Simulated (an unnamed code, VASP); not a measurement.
## MgSe in VASP and in the unnamed code

File INCAR:

```
SYSTEM = MgSe
ALGO = Normal
EDIFF = 1E-8
ENCUT = 520
GGA = PE
GGA_COMPAT = .False.
ISIF = 2
ISMEAR = -1
LASPH = .True.
LCHARG = .False.
LEFG = .True.
LREAL = .False.
LWAVE = .False.
NBANDS = 16
NELM = 120
PREC = Accurate
SIGMA = 0.01
```

The input KPOINTS:

```
k-points
0
Gamma
  7 7 4
  0 0 0
```

The input POSCAR:

```
MgSe
1.0
    4.2770192051      0.0000000000      0.0000000000
   -2.1385096026      3.7040072841      0.0000000000
    0.0000000000      0.0000000000      6.9064217726
Mg Se
2 2
Direct
    0.6666666667      0.3333333333      0.4983122400
    0.3333333333      0.6666666667      0.9983122400
    0.6666666667      0.3333333333      0.8766877600
    0.3333333333      0.6666666667      0.3766877600
```

Input for the unnamed code:

```yaml
crystal:
  lattice:
    - [4.2770192051, 0.0, 0.0]
    - [-2.1385096026, 3.7040072841, 0.0]
    - [0.0, 0.0, 6.9064217726]
  atoms:
    - { symbol: Mg, position: [0.6666666667, 0.3333333333, 0.49831224] }
    - { symbol: Mg, position: [0.3333333333, 0.6666666667, 0.99831224] }
    - { symbol: Se, position: [0.6666666667, 0.3333333333, 0.87668776] }
    - { symbol: Se, position: [0.3333333333, 0.6666666667, 0.37668776] }
kpoints:
  mp_grid: { grid: [7, 7, 4] }
scf:
  occupations: { method: fermi_dirac, width: 0.01 }
hamiltonian:
  xc: pbe
  pseudopotentials: { kind: paw }
output:
  forces: true
  stress: true
  eigenvalues: true
  efg: { contact_densities: true }
  write_density: true
  write_potential: true
  elf: true
  volumetric_format: npy
```

Change from the starting cell: volume scaled by 1.04, PAW files.

Alike in both runs: task electric field gradients; functional PBE; k mesh 7 × 7 × 4; occupations fermi-dirac, width 0.01 eV; no spin polarisation.

|  | VASP | unnamed code |
| --- | --- | --- |
| version | VASP 6.6.1 | unnamed code |
| potentials or method | VASP PAW PBE potentials, release 64 (Mg, Se) | PAW with the unnamed code's default frozen-core files, scalar-relativistic |
| plane-wave cutoff (eV) | 520 | 420 |
| valence electrons in the cell | 16 | 52 |

|  | VASP | unnamed code | unnamed code less VASP |
| --- | --- | --- | --- |
| gap on the k mesh at the Fermi level (eV) | 2.49 | 2.50 | +0.008 |
| pressure (GPa) | -0.7 | -0.7 | +0.06 |
| rms of the force components (eV/Å) | 0.004 | 0.004 | +0.0003 |
| size of Vzz on the site where it differs most (V/Å²) | 0.8 | 0.8 | +0.08 |

Atom by atom the forces differ by 0.000 eV/Å (rms over components). The functional is the same, so the differences come from potentials, cutoffs and numerics. VASP's potentials hold 16 valence electrons a cell and the unnamed code's 52, so a difference there can come from the potentials and not from the codes.

How long it took:

- unnamed code: 9.7 s of wall time on 1 thread of an Arm Neoverse V2, started by `dft run input.yaml --threads 1 --pin off --max-ram 6144MiB --backend cpu --events-out ev --progress --plain --runs-dir out`.

Each run was timed once on a host shared with other jobs, which can slow it. A run may also have computed things that aren't shown. The unnamed code was a development build.
